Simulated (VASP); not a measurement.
Crystal: SrNbB2.

```
Sr Nb B
1.0
     4.30549    0.00000    0.00000
    -2.15274    3.72866    0.00000
     0.00000    0.00000    4.75581
Sr Nb B
1 1 2
Direct
  0.66667 0.33333 0.00000
  0.00000 0.00000 0.50000
  0.00000 0.00000 0.00000
  0.33333 0.66667 0.00000
```

The cell was generated, and may not be a known phase.

| Item | Value |
| --- | --- |
| Program | VASP 6.6.1 |
| Task | relaxation of cell and atoms |
| Functional | PBE |
| Potentials or basis | VASP PAW PBE potentials, release 64 (Sr_sv, Nb_sv, B) |
| Cutoff | 500 eV |
| k mesh | 6 × 6 × 4 |
| Occupations | gaussian, width 0.1 eV |
| Spin | no spin polarisation |

At the start: pressure 1.4 GPa; volume 19.09 Å³/atom.

Problem. How do energy, volume and symmetry change on relaxing?

Solution. Over 6 steps the energy falls by 73.3 meV/atom and the volume is 20.23 Å³/atom (+6.0 %); space group P-6m2 (No. 187, to 0.1 Å) before and after.

The path:
```csv
step,energy change (eV),largest force (eV/Å),pressure (GPa),volume (Å³)
1,0.0000,0.0000,1.36,76.35
2,-0.2534,0.0000,1.32,77.98
3,-0.2812,0.0000,1.72,78.59
4,-0.2811,0.0000,1.77,78.64
5,-0.2926,0.0000,-0.44,81.54
6,-0.2934,0.0000,-0.01,80.94
```

Final structure:
```yaml
crystal:
  lattice:
    - [4.57583, 0.00000, 0.00000]
    - [-2.28792, 3.96279, 0.00000]
    - [0.00000, 0.00000, 4.46354]
  atoms:
    - { symbol: Sr, position: [0.66667, 0.33333, 0.00000] }
    - { symbol: Nb, position: [0.00000, 0.00000, 0.50000] }
    - { symbol: B, position: [0.00000, 0.00000, 0.00000] }
    - { symbol: B, position: [0.33333, 0.66667, 0.00000] }
```

Caveat: the highest band is partly filled, so the run has too few bands; an odd number of electrons without spin polarisation forces a metal; a magnetic or distorted state may lie lower.

The PBE cell relaxation behind this (4 atoms in its input) needed 2.3 min of wall time on one MPI rank of Intel Xeon 8481C. Command: `mpirun -np 1 vasp_std > vasp.out`. The host was shared with other jobs, which can slow a run.
